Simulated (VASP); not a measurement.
# MoS2 in VASP: single point with PBEsol+D4

Aim: the single point of MoS2 with PBEsol+D4.

Everything below comes from runs of VASP 6.6.1. Logs are shortened: lines on timing, memory, paths and dates and some standing lists are left out, and cuts for length are marked.

### Step 1. The cell of the first run

The cell holds a slab with vacuum, 9 atoms: a = 5.413 Å, b = 5.413 Å, c = 24.620 Å, α = 90.00°, β = 90.00°, γ = 120.00°.

### Step 2. Single point, PBEsol+D4

INCAR reads:

```
SYSTEM = MoS2
PREC = Accurate ; ENCUT = 400
EDIFF = 1E-6 ; ISMEAR = 0
SIGMA = 0.04 ; LREAL = .False.
LASPH = .True. ; NELM = 120
ALGO = Normal ; ISIF = 2
LWAVE = .False. ; LCHARG = .False.
LDIPOL = .True. ; IDIPOL = 3
DIPOL = 0.5 0.5 0.648 ; GGA = PS
IVDW = 13 ; NBANDS = 49
GGA_COMPAT = .False. ; NELMDL = -8
```

KPOINTS reads:

```
regular mesh
0
Gamma
  9 9 1
  0 0 0
```

POSCAR reads:

```
MoS2
1.0
    0.0000000284      5.4129525108      0.0000000000
   -4.6877543980     -2.7064762308      0.0000000000
    0.0000000000      0.0000000000     24.6196809388
S Mo
6 3
Direct
    0.5018471228      0.1686979788      0.5837448670
    0.1668508560      0.4981528772      0.5837448670
    0.8313020212      0.8331491440      0.5837448670
    0.5004401340      0.1671163763      0.7113685138
    0.1666762423      0.4995598660      0.7113685138
    0.8328836237      0.8333237577      0.7113685138
    0.8336557175      0.5004203694      0.6479099157
    0.4995796306      0.8332353480      0.6479099157
    0.1667646520      0.1663442825      0.6479099157
```

Potentials or basis: VASP PAW PBE potentials, release 64 (S, Mo_sv).

Started as:

```sh
$ cat potpaw_PBE.64/S/POTCAR potpaw_PBE.64/Mo_sv/POTCAR > POTCAR
$ mpirun -np 1 vasp_std > vasp.out
```

OUTCAR:

```text
SYSTEM = MoS2
   PREC = Accurate
   ENCUT = 400
   EDIFF = 1E-6
   ISMEAR = 0
   LREAL = .False.
   LASPH = .True.
   NELM = 120
   ISIF = 2
   GGA = PS
   IVDW = 13
   NELMDL = -8

 ion  position               nearest neighbor table
   1  0.502  0.169  0.584-   7 2.39   9 2.40   8 2.40
   2  0.167  0.498  0.584-   9 2.39   8 2.40   7 2.40
   3  0.831  0.833  0.584-   8 2.39   7 2.40   9 2.40
   4  0.500  0.167  0.711-   7 2.39   9 2.39   8 2.39
   5  0.167  0.500  0.711-   9 2.39   8 2.39   7 2.39
   6  0.833  0.833  0.711-   8 2.39   7 2.39   9 2.39
   7  0.834  0.500  0.648-   4 2.39   6 2.39   5 2.39   1 2.39   3 2.40   2 2.40   9 3.12   8 3.12
                             8 3.13   9 3.13   8 3.13   9 3.13
   8  0.500  0.833  0.648-   6 2.39   5 2.39   4 2.39   3 2.39   2 2.40   1 2.40   9 3.12   7 3.12
                             9 3.13   7 3.13   7 3.13   9 3.13
   9  0.167  0.166  0.648-   5 2.39   4 2.39   6 2.39   2 2.39   1 2.40   3 2.40   7 3.12   8 3.12
                             8 3.13   7 3.13   7 3.13   8 3.13

  LATTYP: Found a hexagonal cell.
 ALAT       =     5.4129525108
 C/A-ratio  =     4.5482905844

  Lattice vectors:

 A1 = (   0.0000000284,   5.4129525108,   0.0000000000)
 A2 = (  -4.6877543980,  -2.7064762308,   0.0000000000)
 A3 = (   0.0000000000,   0.0000000000,  24.6196809388)

Analysis of symmetry for initial positions (statically):
=====================================================================
 Subroutine PRICEL returns:
 Original cell was already a primitive cell.

 Routine SETGRP: Setting up the symmetry group for a
 hexagonal supercell.

 Subroutine GETGRP returns: Found  3 space group operations
 (whereof  1 operations were pure point group operations)
 out of a pool of 24 trial point group operations.

The static configuration has the point symmetry C_1 .
 The point group associated with its full space group is C_3 .

Analysis of symmetry for dynamics (positions and initial velocities):
=====================================================================
 Subroutine PRICEL returns:
 Original cell was already a primitive cell.

 Routine SETGRP: Setting up the symmetry group for a
 hexagonal supercell.

 Subroutine GETGRP returns: Found  3 space group operations
 (whereof  1 operations were pure point group operations)
 out of a pool of 24 trial point group operations.

The dynamic configuration has the point symmetry C_1 .
 The point group associated with its full space group is C_3 .
[... 116 lines left out ...]
   EMIN   =  10.00;   EMAX   =-10.00  energy-range for DOS
   EFERMI =   0.00;   METHOD = LEGACY
   ISMEAR =     0;   SIGMA  =   0.04  broadening in eV -4-tet -1-fermi 0-gaus
   EFERMI_NEDOS =   21; number of points for ismear=-14 and -15
   IALGO  =     38    algorithm
   IMIX   =      4    mixing-type and parameters
     AMIX     =   0.40;   BMIX     =  1.00
     AMIX_MAG =   1.60;   BMIX_MAG =  1.00
  volume/ion in A,a.u.               =      69.41       468.42
  Fermi-wavevector in a.u.,A,eV,Ry     =   0.818237  1.546244  9.109265  0.669512
  Thomas-Fermi vector in A             =   1.928828
   LORBIT       =      0    0 simple, 1 ext, 2 COOP (PROOUT), +10 PAW based schemes
   GGA     = PS    functional components
   LHFCALC =     F    Hartree Fock is set to
   AEXX    =    0.0000 exact exchange contribution
   IVDW    =    13    specifies the selected vdW correction
   LEPSILON=     F    determine dielectric tensor
   LRPA    =     F    only Hartree local field effects (RPA)
 non-spin polarized calculation
 Gauss-broadening in eV      SIGMA  =   0.04
  energy-cutoff  :      400.00
  volume of cell :      624.71
 maximum number of plane-waves:     11364
   NGX = 17   NGY = 17   NGZ = 81

 dipolmoment           0.000000      0.000000     -0.000314 electrons x Angstroem

 number of electron      78.0000002 magnetization

 dipolmoment           0.000000      0.000000      0.001899 electrons x Angstroem

 Free energy of the ion-electron system (eV)
  ---------------------------------------------------
  ext. energy  EPLUGINS =         0.00000000
  ---------------------------------------------------
  free energy    TOTEN  =       -70.25311390 eV

  energy without entropy =      -70.25311390  energy(sigma->0) =      -70.25311390

 E-fermi :  -2.4125     XC(G=0):  -3.1817

 val. band max:       -2.6387092582   @ k =   0.0000   0.0000   0.0000
 cond. band min:      -0.7635776512   @ k =   0.0000   0.0000   0.0000
 fundamental gap:      1.8751316070
 Fermi energy:        -2.4124591163

 k-point     1 :       0.0000    0.0000    0.0000
  band No.  band energies     occupation
      1     -63.3450      2.00000
      2     -63.2906      2.00000
      3     -63.2906      2.00000
      4     -37.6220      2.00000
      5     -37.6220      2.00000
      6     -37.5737      2.00000
[... 769 lines left out ...]
     48       0.8755      0.00000
     49       1.6110      0.00000

------------------------ aborting loop because EDIFF is reached ----------------------------------------

 vacuum level on the upper side and lower side of the slab       (xc-potential included)         0.003        -0.010

  DFT-D4 for vdW energy calculation

  Edisp (eV):   -1.53963

  FORCE on cell =-STRESS in cart. coord.  units (eV):
  Direction    XX          YY          ZZ          XY          YZ          ZX
  --------------------------------------------------------------------------------------
  -------------------------------------------------------------------------------------
  Total      -0.87275    -0.87275    -2.08328     0.00000     0.00000     0.00000
  in kB      -2.23829    -2.23829    -5.34290     0.00000     0.00000     0.00000
  external pressure =       -3.27 kB  Pullay stress =        0.00 kB

 VOLUME and BASIS-vectors are now :
 -----------------------------------------------------------------------------
  energy-cutoff  :      400.00
  volume of cell :      624.71
      direct lattice vectors                 reciprocal lattice vectors
     0.000000028  5.412952511  0.000000000    -0.106660877  0.184742061  0.000000000
    -4.687754398 -2.706476231  0.000000000    -0.213321757  0.000000001  0.000000000
     0.000000000  0.000000000 24.619680939     0.000000000  0.000000000  0.040617911

 POSITION                                       TOTAL-FORCE (eV/Angst)
 -----------------------------------------------------------------------------------
     -0.79081      2.25990     14.37161         0.110512     -0.047766      0.319646
     -2.33522     -0.44508     14.37161        -0.096623     -0.071823      0.319646
     -3.90560      2.24490     14.37161        -0.013890      0.119590      0.319646
     -0.78340      2.25656     17.51367         0.013013     -0.003716     -0.049219
     -2.34181     -0.44984     17.51367        -0.009724     -0.009412     -0.049219
     -3.90642      2.25299     17.51367        -0.003289      0.013127     -0.049219
     -2.34585      3.15816     15.95134        -0.001506      0.025851     -0.270427
     -3.90600      0.44907     15.95134        -0.021634     -0.014229     -0.270427
     -0.77978      0.45248     15.95134         0.023140     -0.011621     -0.270427
 -----------------------------------------------------------------------------------
    total drift:                               -0.000001      0.000002     -0.000749

  FREE ENERGIE OF THE ION-ELECTRON SYSTEM (eV)
  ---------------------------------------------------
  free  energy   TOTEN  =       -71.7927408362 eV

  energy  without entropy=      -71.7927408362  energy(sigma->0) =      -71.79274084

 vacuum level on the upper side and lower side of the slab         3.256         3.242
```

OSZICAR:

```text
N       E                     dE             d eps       ncg     rms          rms(c)
DAV:   1     0.560797295634E+03    0.56080E+03   -0.34901E+04  1950   0.102E+03
DAV:   2    -0.167996988845E+02   -0.57760E+03   -0.56382E+03  1997   0.260E+02
DAV:   3    -0.728815224459E+02   -0.56082E+02   -0.55448E+02  1748   0.769E+01
[... 18 lines left out ...]
DAV:  22    -0.702530421447E+02   -0.94718E-04   -0.45519E-06  1446   0.656E-03    0.443E-03
DAV:  23    -0.702530788116E+02   -0.36667E-04   -0.68688E-07  1207   0.190E-03    0.173E-03
DAV:  24    -0.702531049196E+02   -0.26108E-04   -0.11314E-06  1322   0.187E-03    0.114E-03
DAV:  25    -0.702531095022E+02   -0.45826E-05   -0.84808E-08  1098   0.663E-04    0.459E-04
DAV:  26    -0.702531134715E+02   -0.39693E-05   -0.21464E-07  1150   0.703E-04    0.261E-04
DAV:  27    -0.702531138986E+02   -0.42715E-06   -0.14111E-08   834   0.305E-04
   1 F= -.71792741E+02 E0= -.71792741E+02  d E =-.356882E-17
```

Wall time 14 min (1 thread of Intel Xeon Platinum 8375C at 2.90GHz (Ice Lake), shared host); peak memory 0.62 GiB.

Results:

```
Free energy                : -71.7927 eV
Largest force              : 0.342 eV/Å
Band gap on the k mesh     : 1.88 eV
Dispersion energy per atom : -0.171 eV
```

Forces on the atoms (eV/Å):
```
S    0.111 -0.048  0.320
S   -0.097 -0.072  0.320
S   -0.014  0.120  0.320
S    0.013 -0.004 -0.049
S   -0.010 -0.009 -0.049
S   -0.003  0.013 -0.049
Mo  -0.002  0.026 -0.270
Mo  -0.022 -0.014 -0.270
Mo   0.023 -0.012 -0.270
```

Caveat: the PAW data sets were made with another functional, which shifts forces and pressure a little.
